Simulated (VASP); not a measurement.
Set up this calculation in VASP 6.6.1, as the native input.

* Task: single point
* Functional: LDA
* Potentials or basis: VASP PAW LDA potentials, release 64 (W_sv, Se)
* Cutoff: 520 eV
* k mesh: 12 × 12 × 2
* Occupations: gaussian, width 0.02 eV
* Spin: no spin polarisation
* Dipole correction: no
* Further INCAR settings: ALGO = Normal; EDIFF = 1e-06; NBANDS = 35

The structure of WSe2 lies in POSCAR:

```
WSe2
1.0
    3.2486351983      0.0000000000      0.0000000000
   -1.6243175992      2.8134006094      0.0000000000
    0.0000000000      0.0000000000     23.6270322333
W Se
2 4
Direct
    0.6666666667      0.3333333333      0.1354757007
    0.3333333333      0.6666666667      0.8645242993
    0.3333333333      0.6666666667      0.2059024886
    0.6666666667      0.3333333333      0.9351060009
    0.3333333333      0.6666666667      0.0648939991
    0.6666666667      0.3333333333      0.7940975114
```

These files were run (other wordings do the same):

INCAR

```
PREC = Accurate
ENCUT = 520
EDIFF = 1E-6
ISMEAR = 0
SIGMA = 0.02
LREAL = F
LASPH = T
NELM = 100
ALGO = Normal
ISIF = 2
LWAVE = F
LCHARG = F
NBANDS = 35
```

KPOINTS

```
Automatic mesh
0
Gamma
  12 12 2
```

Potentials or basis: VASP PAW LDA potentials, release 64 (W_sv, Se).

Launch:

```bash
$ cat potpaw_LDA.64/W_sv/POTCAR potpaw_LDA.64/Se/POTCAR > POTCAR
$ mpirun -np 1 vasp_std > vasp.out
```

Results of the run:

| Quantity | Value |
| --- | --- |
| Largest force | 0.104 eV/Å |
| Band gap on the k mesh | 1.28 eV (least direct gap 1.69 eV) |

Caveat: there is no dipole correction, which matters where the two faces differ; spin-orbit coupling is left out, which moves the levels of the heavy elements.

Wall time 5.3 min on 1 thread of Intel(R) Xeon(R) Platinum 8488C (Sapphire Rapids), on a shared host, peak memory 0.41 GiB.
